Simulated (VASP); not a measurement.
Input of a VASP 6.6.1 run:

Contents of INCAR:

```
  ALGO = Normal
  EDIFF = 1E-6
  ENCUT = 600
  GGA = PE
  GGA_COMPAT = F
  ISIF = 2
  ISMEAR = 0
  ISPIN = 2
  LASPH = T
  LCHARG = F
  LMAXMIX = 4
  LORBIT = 11
  LREAL = F
  LWAVE = F
  MAGMOM = 2 0 0 0 0
  NBANDS = 31
  NELM = 200
  PREC = Accurate
  SIGMA = 0.15
```

The input KPOINTS:

```
k-points
0
Gamma
  3 3 3
```

The input POSCAR:

```
NiF4
1.0
    4.8201110451      0.0000000000      0.0000000000
   -2.4100555226      4.1743386141      0.0000000000
    0.0000000000      0.0000000000      3.4806529500
Ni F
1 4
Direct
    0.0000000000      0.0000000000      0.0000000000
    0.5000000000      0.0000000000      0.5000000000
    0.0000000000      0.5000000000      0.5000000000
    0.5000000000      0.5000000000      0.5000000000
    0.0000000000      0.0000000000      0.5000000000
```

Potentials or basis: VASP PAW PBE potentials, release 64 (Ni, F).

Run with:

```sh
$ cat potpaw_PBE.64/Ni/POTCAR potpaw_PBE.64/F/POTCAR > POTCAR
$ mpirun -np 1 vasp_std > vasp.out
```

Q: Predict the site moments.

A: Ni +1.67; F -0.11, +0.31 (each value once) μB.

Q: What does it give for the pressure?

A: 0.5 GPa.

Q: Predict the net moment.

A: 1.70 μB per cell.

Stress tensor (GPa, compression positive):
```
0.77 0.00 0.00
0.00 0.77 0.00
0.00 0.00 0.01
```

Caveat: the k points lie up to 0.60 Å⁻¹ apart; a cell with one magnetic atom can't hold antiferromagnetic order, which such compounds often take.

The PBE single point behind this (5 atoms in its input) needed 93 s of wall time on one MPI rank of Intel Xeon 8481C. The host was shared with other jobs.
